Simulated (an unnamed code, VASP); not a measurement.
## TeO5 in VASP and in the unnamed code

The input INCAR:

```
SYSTEM = TeO5
PREC = Accurate
ENCUT = 600
EDIFF = 1E-6
ISMEAR = 0
SIGMA = 0.1
LREAL = .False.
LASPH = .True.
NELM = 80
ALGO = Normal
ISIF = 3
LWAVE = .False.
LCHARG = .False.
GGA = PE
IBRION = 2
NSW = 90
EDIFFG = -0.04
```

Contents of KPOINTS:

```
regular mesh
0
Gamma
  6 6 2
  0 0 0
```

POSCAR

```
TeO5
1.0
    2.7148231900      0.0000000000      0.0000000000
    0.0000000000      2.7148231900      0.0000000000
    0.0000000000      0.0000000000     11.4999036200
Te O
1 5
Direct
    0.5000000000      0.5000000000      0.0000000000
    0.5000000000      0.5000000000      0.3344822800
    0.5000000000      0.5000000000      0.6655177200
    0.0000000000      0.0000000000      0.1759868000
    0.0000000000      0.0000000000      0.8240132000
    0.0000000000      0.0000000000      0.5000000000
```

Input for the unnamed code:

```yaml
crystal:
  lattice:
    - [2.71482319, 0.0, 0.0]
    - [0.0, 2.71482319, 0.0]
    - [0.0, 0.0, 11.49990362]
  atoms:
    - { symbol: Te, position: [0.5, 0.5, 0.0] }
    - { symbol: O, position: [0.5, 0.5, 0.33448228] }
    - { symbol: O, position: [0.5, 0.5, 0.66551772] }
    - { symbol: O, position: [0.0, 0.0, 0.1759868] }
    - { symbol: O, position: [0.0, 0.0, 0.8240132] }
    - { symbol: O, position: [0.0, 0.0, 0.5] }
basis:
  ecutwfc: 420
kpoints:
  mp_grid: { grid: [6, 6, 2] }
hamiltonian:
  xc: pbe
scf:
  occupations: { method: gaussian, width: 0.1 }
  lower_state_search: "off"
output:
  forces: true
  stress: true
  eigenvalues: true
relax:
  adjacent_minimum: "off"
  f_tol: 0.04
  max_steps: 70
  cell: { stress_tol: 0.4 }
```

Change from the starting cell: species swapped into the Hf5Pb type (P4/mmm, No. 123).

Alike in both runs: task relaxation of cell and atoms; functional PBE; k mesh 6 × 6 × 2; occupations gaussian, width 0.1 eV; no spin polarisation.

|  | VASP | unnamed code |
| --- | --- | --- |
| version | VASP 6.6.1 | unnamed code |
| potentials or method | VASP PAW PBE potentials, release 64 (Te, O), cutoff 600 eV | scalar-relativistic, plane waves, PAW |
| valence electrons in the cell | 36 | 46 |

|  | VASP | unnamed code | unnamed code less VASP |
| --- | --- | --- | --- |
| gap on the k mesh at the Fermi level, each at its own relaxed structure (eV) | none | none | - |
| relaxed volume (Å³/atom) | 10.84 | 16.07 | +5.230 |
| relaxed length of the cell vector where the two differ most in proportion (Å) | 5.292 | 10.646 | +5.3534 |

A gap of «none» marks a metal or a gap that the smearing closes. One of these differences is far larger than is usual between the two programs; its cause wasn't traced. VASP's potentials hold 36 valence electrons a cell and the unnamed code's 46, so a difference there can come from the potentials and not from the codes.

The k mesh is coarse, so the values compare programs but aren't converged. Spin-orbit coupling is off throughout. Noted on VASP's run: the volume moved by over 15 %.

How long it took:

|  | VASP | unnamed code |
| --- | --- | --- |
| wall time | not given | 143 s |
| run on | 1 core | 1 thread |
| processor | Intel Xeon 6975P-C (Granite Rapids) | Intel Xeon at 2.5 GHz (Skylake/Cascade Lake) |
| launch command | `mpirun -np 1 vasp_std > vasp.out` | `dft run input.yaml --threads 1 --pin off --max-ram 2560MiB --backend cpu --events-out ev --progress --plain --runs-dir out` |

Each time is that of a single run on a shared host, so it is rough. The unnamed code's time covers its whole relaxation, of 20 steps. The unnamed code was a development build. These times show the scale of the cost.
